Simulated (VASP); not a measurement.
# BaZrO3 (Pm-3m) in VASP: single point with PBEsol

Aim: the single point of BaZrO3 with PBEsol.

Program: VASP 6.6.1. These are calculated values, not measurements. Logs are shortened: lines on timing, memory, paths and dates and some standing lists are left out, and cuts for length are marked.

## (1) The cell of the first run

The structure is cubic, space group Pm-3m (No. 221). Conventional cell: a = 4.181 Å, b = 4.181 Å, c = 4.181 Å, α = 90.00°, β = 90.00°, γ = 90.00°. Within 3.9 Å of Ba (site symmetry m-3m) lie 12 O at 2.96 Å and 8 Zr at 3.62 Å. Zr (site symmetry m-3m) has 6 O at 2.09 Å within 2.8 Å. O (site symmetry 4/mmm) has 2 Zr at 2.09 Å within 2.8 Å.

## (2) Single point, PBEsol

Input file INCAR:

```
  PREC = Accurate
  ENCUT = 1340
  EDIFF = 1E-6
  ISMEAR = 0
  SIGMA = 0.02
  LREAL = False
  LASPH = True
  NELM = 120
  ALGO = Normal
  ISIF = 2
  LWAVE = False
  LCHARG = False
  GGA = PS
  NBANDS = 28
  GGA_COMPAT = False
```

Input file KPOINTS:

```
regular mesh
0
Gamma
  6 6 6
```

Input file POSCAR:

```
BaZrO3
1.0
    4.1807186150      0.0000000000      0.0000000000
    0.0000000000      4.1807186150      0.0000000000
    0.0000000000      0.0000000000      4.1807186150
Ba Zr O
1 1 3
Direct
    0.0000000000      0.0000000000      0.0000000000
    0.5000000000      0.5000000000      0.5000000000
    0.5000000000      0.0000000000      0.5000000000
    0.5000000000      0.5000000000      0.0000000000
    0.0000000000      0.5000000000      0.5000000000
```

Potentials or basis: VASP PAW PBE potentials, release 64 (Ba_sv, Zr_sv, O_h).

Command:

```sh
$ cat potpaw_PBE.64/Ba_sv/POTCAR potpaw_PBE.64/Zr_sv/POTCAR potpaw_PBE.64/O_h/POTCAR > POTCAR
$ mpirun -np 1 vasp_std > vasp.out
```

OUTCAR:

```text
PREC = Accurate
   ENCUT = 1340
   EDIFF = 1E-6
   ISMEAR = 0
   LREAL = False
   LASPH = True
   NELM = 120
   ISIF = 2
   GGA = PS

 ion  position               nearest neighbor table
   1  0.000  0.000  0.000-   3 2.96   4 2.96   5 2.96   3 2.96   5 2.96   4 2.96   5 2.96   5 2.96
                             3 2.96   4 2.96   3 2.96   4 2.96   2 3.62   2 3.62   2 3.62   2 3.62
   2  0.500  0.500  0.500-   3 2.09   4 2.09   5 2.09   4 2.09   3 2.09   5 2.09   1 3.62   1 3.62
                             1 3.62   1 3.62   1 3.62   1 3.62   1 3.62   1 3.62
   3  0.500  0.000  0.500-   2 2.09   2 2.09   1 2.96   1 2.96   1 2.96   1 2.96
   4  0.500  0.500  0.000-   2 2.09   2 2.09   1 2.96   1 2.96   1 2.96   1 2.96
   5  0.000  0.500  0.500-   2 2.09   2 2.09   1 2.96   1 2.96   1 2.96   1 2.96

  LATTYP: Found a simple cubic cell.
 ALAT       =     4.1807186150

  Lattice vectors:

 A1 = (   4.1807186150,   0.0000000000,   0.0000000000)
 A2 = (   0.0000000000,   4.1807186150,   0.0000000000)
 A3 = (   0.0000000000,   0.0000000000,   4.1807186150)

Analysis of symmetry for initial positions (statically):
=====================================================================
 Subroutine PRICEL returns:
 Original cell was already a primitive cell.

 Routine SETGRP: Setting up the symmetry group for a
 simple cubic supercell.

 Subroutine GETGRP returns: Found 48 space group operations
 (whereof 48 operations were pure point group operations)
 out of a pool of 48 trial point group operations.

The static configuration has the point symmetry O_h .

Analysis of symmetry for dynamics (positions and initial velocities):
=====================================================================
 Subroutine PRICEL returns:
 Original cell was already a primitive cell.

 Routine SETGRP: Setting up the symmetry group for a
 simple cubic supercell.

 Subroutine GETGRP returns: Found 48 space group operations
 (whereof 48 operations were pure point group operations)
 out of a pool of 48 trial point group operations.

The dynamic configuration has the point symmetry O_h .

 Subroutine INISYM returns: Found 48 space group operations
 (whereof 48 operations are pure point group operations),
 and found     1 'primitive' translations

----------------------------------------------------------------------------------------

                                     Primitive cell

  volume of cell :      73.0723

  direct lattice vectors                    reciprocal lattice vectors
     4.180718615  0.000000000  0.000000000     0.239193328  0.000000000  0.000000000
     0.000000000  4.180718615  0.000000000     0.000000000  0.239193328  0.000000000
     0.000000000  0.000000000  4.180718615     0.000000000  0.000000000  0.239193328

  length of vectors
     4.180718615  4.180718615  4.180718615     0.239193328  0.239193328  0.239193328

  position of ions in fractional coordinates (direct lattice)
     0.000000000  0.000000000  0.000000000
     0.500000000  0.500000000  0.500000000
     0.500000000  0.000000000  0.500000000
     0.500000000  0.500000000  0.000000000
     0.000000000  0.500000000  0.500000000

  ion indices of the primitive-cell ions
   primitive index   ion index
                 1           1
                 2           2
                 3           3
                 4           4
                 5           5

----------------------------------------------------------------------------------------

 KPOINTS: regular mesh

Automatic generation of k-mesh.
 Grid dimensions read from file:
 generate k-points for:    6    6    6

 Generating k-lattice:

  Cartesian coordinates                     Fractional coordinates (reciprocal lattice)
     0.039865555  0.000000000  0.000000000     0.166666667  0.000000000  0.000000000
     0.000000000  0.039865555  0.000000000     0.000000000  0.166666667  0.000000000
     0.000000000  0.000000000  0.039865555     0.000000000  0.000000000  0.166666667

  Length of vectors
     0.039865555  0.039865555  0.039865555

  Shift w.r.t. Gamma in fractional coordinates (k-lattice)
     0.000000000  0.000000000  0.000000000

 Subroutine IBZKPT returns following result:
 ===========================================

 Found     20 irreducible k-points:

 Following reciprocal coordinates:
            Coordinates               Weight
  0.000000  0.000000  0.000000      1.000000
  0.166667  0.000000  0.000000      6.000000
  0.333333  0.000000  0.000000      6.000000
  0.500000  0.000000  0.000000      3.000000
  0.166667  0.166667  0.000000     12.000000
  0.333333  0.166667  0.000000     24.000000
[... 12 lines left out ...]
  0.500000  0.500000  0.333333      6.000000
  0.500000  0.500000  0.500000      1.000000
   k-points           NKPTS =     20   k-points in BZ     NKDIM =     20   number of bands    NBANDS=     28
   number of dos      NEDOS =    301   number of ions     NIONS =      5
   total plane-waves  NPLWV = 125000
   dimension x,y,z NGX =    50 NGY =   50 NGZ =   50
   dimension x,y,z NGXF=   100 NGYF=  100 NGZF=  100
   ions per type =               1   1   3
   NGX,Y,Z   is equivalent  to a cutoff of  19.88, 19.88, 19.88 a.u.
   NGXF,Y,Z  is equivalent  to a cutoff of  39.76, 39.76, 39.76 a.u.
 SYSTEM =  unknown system
   PREC   = accura    normal or accurate (medium, high low for compatibility)
   ISTART =      0    job   : 0-new  1-cont  2-samecut
   ICHARG =      2    charge: 1-file 2-atom 10-const
   ISPIN  =      1    spin polarized calculation?
   LNONCOLLINEAR =      F non collinear calculations
   LSORBIT =      F    spin-orbit coupling
   LASPH  =      T    aspherical Exc in radial PAW
   ENCUT  = 1340.0 eV  98.49 Ry    9.92 a.u.  12.48 12.48 12.48*2*pi/ulx,y,z
   NELM   =    120;   NELMIN=  2; NELMDL= -5     # of ELM steps
   EDIFF  = 0.1E-05   stopping-criterion for ELM
   LREAL  =      F    real-space projection
   EDIFFG = 0.1E-04   stopping-criterion for IOM
   NSW    =      0    number of steps for IOM
   IBRION =     -1    ionic relax: 0-MD 1-quasi-New 2-CG
   NFREE  =      0    steps in history (QN), initial steepest desc. (CG)
   ISIF   =      2    stress and relaxation
   ISYM   =      2    0-nonsym 1-usesym 2-fastsym
   POTIM  = 0.5000    time-step for ionic-motion
   TEBEG  =    0.0;   TEEND  =   0.0 temperature during run
   PSTRESS=    0.0 pullay stress
   NELECT =      40.0000    total number of electrons
   NUPDOWN=      -1.0000    fix difference up-down
   EMIN   =  10.00;   EMAX   =-10.00  energy-range for DOS
   EFERMI =   0.00;   METHOD = LEGACY
   ISMEAR =     0;   SIGMA  =   0.02  broadening in eV -4-tet -1-fermi 0-gaus
   EFERMI_NEDOS =   21; number of points for ismear=-14 and -15
   IALGO  =     38    algorithm
   IMIX   =      4    mixing-type and parameters
     AMIX     =   0.40;   BMIX     =  1.00
     AMIX_MAG =   1.60;   BMIX_MAG =  1.00
  volume/ion in A,a.u.               =      14.61        98.62
  Fermi-wavevector in a.u.,A,eV,Ry     =   1.339195  2.530712 24.401285  1.793444
  Thomas-Fermi vector in A             =   2.467606
   LORBIT       =      0    0 simple, 1 ext, 2 COOP (PROOUT), +10 PAW based schemes
   GGA     = PS    functional components
   LHFCALC =     F    Hartree Fock is set to
   AEXX    =    0.0000 exact exchange contribution
   IVDW    =     0    specifies the selected vdW correction
   LEPSILON=     F    determine dielectric tensor
   LRPA    =     F    only Hartree local field effects (RPA)
 non-spin polarized calculation
 Gauss-broadening in eV      SIGMA  =   0.02
  energy-cutoff  :     1340.00
  volume of cell :       73.07
 maximum number of plane-waves:      8217
 NGX is ok and might be reduce to    50
   NGX = 25   NGY = 25   NGZ = 25

 number of electron      40.0000000 magnetization

 Free energy of the ion-electron system (eV)
  ---------------------------------------------------
  ext. energy  EPLUGINS =         0.00000000
  ---------------------------------------------------
  free energy    TOTEN  =       -43.64173465 eV

  energy without entropy =      -43.64173465  energy(sigma->0) =      -43.64173465

 E-fermi :   4.2517     XC(G=0): -11.0641

 val. band max:        4.0008028363   @ k =   0.5000   0.5000   0.5000
 cond. band min:       7.1280487045   @ k =   0.0000   0.0000   0.0000
 fundamental gap:      3.1272458682
 Fermi energy:         4.2516666177

 k-point     1 :       0.0000    0.0000    0.0000
  band No.  band energies     occupation
      1     -42.8234      2.00000
      2     -21.2140      2.00000
      3     -21.0446      2.00000
      4     -21.0446      2.00000
      5     -21.0446      2.00000
      6     -12.2970      2.00000
[... 20 lines left out ...]
     27      11.5526      0.00000
     28      11.5526      0.00000

 k-point     2 :       0.1667    0.0000    0.0000
  band No.  band energies     occupation
      1     -42.8225      2.00000
      2     -21.2871      2.00000
      3     -21.0427      2.00000
      4     -21.0427      2.00000
      5     -21.0224      2.00000
      6     -12.3068      2.00000
[... 20 lines left out ...]
     27      11.5539      0.00000
     28      12.2245      0.00000

 k-point     3 :       0.3333    0.0000    0.0000
  band No.  band energies     occupation
      1     -42.8208      2.00000
      2     -21.4181      2.00000
      3     -21.0390      2.00000
      4     -21.0390      2.00000
      5     -20.9873      2.00000
      6     -12.4206      2.00000
[... 20 lines left out ...]
     27      11.6016      0.00000
     28      11.7983      0.00000

 k-point     4 :       0.5000    0.0000    0.0000
  band No.  band energies     occupation
      1     -42.8199      2.00000
      2     -21.4795      2.00000
      3     -21.0371      2.00000
      4     -21.0371      2.00000
      5     -20.9712      2.00000
      6     -12.4843      2.00000
[... 454 lines left out ...]
     27      12.2810      0.00000
     28      12.9933      0.00000

 k-point    19 :       0.5000    0.5000    0.3333
  band No.  band energies     occupation
      1     -42.8138      2.00000
      2     -21.2925      2.00000
      3     -21.2925      2.00000
      4     -21.2278      2.00000
      5     -21.0851      2.00000
      6     -11.3283      2.00000
[... 20 lines left out ...]
     27      12.5521      0.00000
     28      13.3456      0.00000

 k-point    20 :       0.5000    0.5000    0.5000
  band No.  band energies     occupation
      1     -42.8129      2.00000
      2     -21.2899      2.00000
      3     -21.2899      2.00000
      4     -21.2899      2.00000
      5     -21.0754      2.00000
      6     -11.0307      2.00000
[... 20 lines left out ...]
     27      13.2194      0.00000
     28      13.2194      0.00000

------------------------ aborting loop because EDIFF is reached ----------------------------------------

  FORCE on cell =-STRESS in cart. coord.  units (eV):
  Direction    XX          YY          ZZ          XY          YZ          ZX
  --------------------------------------------------------------------------------------
  -------------------------------------------------------------------------------------
  Total        0.4742607      0.4742607      0.4742607      0.0000000     -0.0000000     -0.0000000
  in kB       10.3986002     10.3986002     10.3986002      0.0000000     -0.0000000     -0.0000000
  external PRESSURE =      10.3986002 kB  Pullay stress =       0.0000000 kB

 VOLUME and BASIS-vectors are now :
 -----------------------------------------------------------------------------
  energy-cutoff  :     1340.00
  volume of cell :       73.07
      direct lattice vectors                 reciprocal lattice vectors
     4.180718615  0.000000000  0.000000000     0.239193328  0.000000000  0.000000000
     0.000000000  4.180718615  0.000000000     0.000000000  0.239193328  0.000000000
     0.000000000  0.000000000  4.180718615     0.000000000  0.000000000  0.239193328

 POSITION                                       TOTAL-FORCE (eV/Angst)
 -----------------------------------------------------------------------------------
      0.00000      0.00000      0.00000         0.000000      0.000000      0.000000
      2.09036      2.09036      2.09036         0.000000      0.000000      0.000000
      2.09036      0.00000      2.09036         0.000000      0.000000      0.000000
      2.09036      2.09036      0.00000         0.000000      0.000000      0.000000
      0.00000      2.09036      2.09036         0.000000      0.000000      0.000000
 -----------------------------------------------------------------------------------
    total drift:                                0.000000     -0.000000      0.000000

  FREE ENERGIE OF THE ION-ELECTRON SYSTEM (eV)
  ---------------------------------------------------
  free  energy   TOTEN  =       -43.6417346473 eV

  energy  without entropy=      -43.6417346473  energy(sigma->0) =      -43.64173465
```

It took 2 min on 1 thread of AMD EPYC 7R13 (Zen 3), shared host; peak memory 0.42 GiB.

Results:

* Free energy: -43.6417 eV
* Pressure: 1.0 GPa
* Band gap on the k mesh: 3.13 eV (least direct gap 3.34 eV)

Caveat: the PAW data sets were made with another functional, which shifts forces and pressure a little; spin-orbit coupling is left out, which moves the levels of the heavy elements. A k mesh can miss the band edges.
